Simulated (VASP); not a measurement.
Crystal: MgO.

```xyz
32
Lattice="4.2536 -4.2536 4.2536 -4.2536 4.2536 4.2536 -4.2536 -4.2536 -4.2536" Properties=species:S:1:pos:R:3 pbc="T T T"
Mg   -2.0897    2.0948    4.1968
Mg   -4.2156   -2.1607    2.1188
Mg   -2.1248   -2.1735    4.2410
Mg   -4.2603   -4.2526   -4.1960
Mg   -2.0934   -4.3308   -2.1627
Mg   -4.3130    2.1248    2.1158
Mg    2.1566   -2.0907    4.2789
Mg    0.0225   -4.1685   -0.0510
Mg    2.1382   -4.2688    2.1797
Mg   -4.2170   -2.1914   -2.1491
Mg   -0.0224   -0.0473    4.2957
Mg   -2.1206   -2.1734    0.0130
Mg   -2.1610   -4.2825    2.1331
Mg    0.0017   -2.1019    2.1575
Mg   -4.2963    0.0107    0.0228
Mg   -2.1110    0.0120    2.0960
O    -0.1067   -2.1447    0.0459
O     2.1067   -2.0547    2.0974
O    -0.0070   -6.4385   -0.0663
O    -2.1066   -0.1017   -0.0186
O     0.0353   -0.0821    2.1116
O    -2.1736   -2.1657   -2.0854
O    -0.0339   -2.0944    4.2739
O    -2.1463   -4.2251    0.0263
O    -0.0527   -4.2499    2.1567
O    -2.0661    2.0966    2.1624
O    -2.1546   -0.0774    4.2050
O    -4.2317   -2.1463   -0.0397
O    -0.0393    0.0115    6.3909
O    -2.1299   -2.1590    2.0952
O    -6.4019    0.0707    0.0155
O    -4.3053    0.0256    2.1374
```

```yaml
Program: VASP 6.6.1
Task: relaxation of the atoms
Functional: PBE
Potentials_or_basis: VASP PAW PBE potentials, release 64 (Mg, O)
Cutoff: 520 eV
k_mesh: 2 × 2 × 2, shifted
Occupations: gaussian, width 0.02 eV
Spin: no spin polarisation
```

At the start: pressure 0.4 GPa; volume 9.62 Å³/atom.

Q: How do energy, volume and symmetry change on relaxing?

A: Over 8 steps the energy falls by 25.4 meV/atom at a fixed cell; space group P1 (No. 1, to 0.1 Å) before, Fm-3m (No. 225, to 0.1 Å).

The path:
| step | energy change (eV) | largest force (eV/Å) | pressure (GPa) |
| --- | --- | --- | --- |
| 1 | 0.0000 | 1.6692 | 0.39 |
| 2 | -0.6469 | 0.4780 | -0.45 |
| 3 | -0.6741 | 0.6289 | -0.52 |
| 4 | -0.7825 | 0.2398 | -0.67 |
| 5 | -0.7945 | 0.1718 | -0.69 |
| 6 | -0.8061 | 0.0789 | -0.71 |
| 7 | -0.8099 | 0.0805 | -0.72 |
| 8 | -0.8120 | 0.0279 | -0.72 |

Final structure:
```
Mg O
1.0
     4.25359   -4.25359    4.25359
    -4.25359    4.25359    4.25359
    -4.25359   -4.25359   -4.25359
Mg O
16 16
Direct
  0.25167 0.75069 0.00244
  0.50191 0.75127 0.75285
  0.75143 0.75100 0.50271
  0.00180 0.00076 0.00273
  0.25160 0.00083 0.75266
  0.00161 0.75088 0.25259
  0.75167 0.25070 0.00214
  0.50150 0.00095 0.50235
  0.75176 0.00111 0.25256
  0.00170 0.25082 0.75226
  0.50193 0.50092 0.00275
  0.25207 0.25115 0.50277
  0.75168 0.50062 0.75211
  0.50130 0.25057 0.25215
  0.00146 0.50101 0.50214
  0.25149 0.50079 0.25248
  0.25161 0.00067 0.25253
  0.50174 0.00093 0.00208
  0.75152 0.00067 0.75207
  0.00164 0.25098 0.25226
  0.25170 0.25071 0.00265
  0.00157 0.00095 0.50251
  0.75135 0.50100 0.25233
  0.50166 0.25071 0.75230
  0.75165 0.25080 0.50212
  0.00148 0.50069 0.00224
  0.50125 0.75068 0.25210
  0.25188 0.50090 0.75258
  0.75192 0.75100 0.00275
  0.50175 0.50099 0.50265
  0.00179 0.75065 0.75246
  0.25148 0.75093 0.50242
```

Timing: the PBE relaxation behind this (32 atoms in its input) needed 18 min of wall time on 2 MPI ranks of Intel Xeon Platinum 8259CL (Skylake/Cascade Lake). Command: `mpirun -np 2 vasp_std > vasp.out`. The host was shared with other jobs.
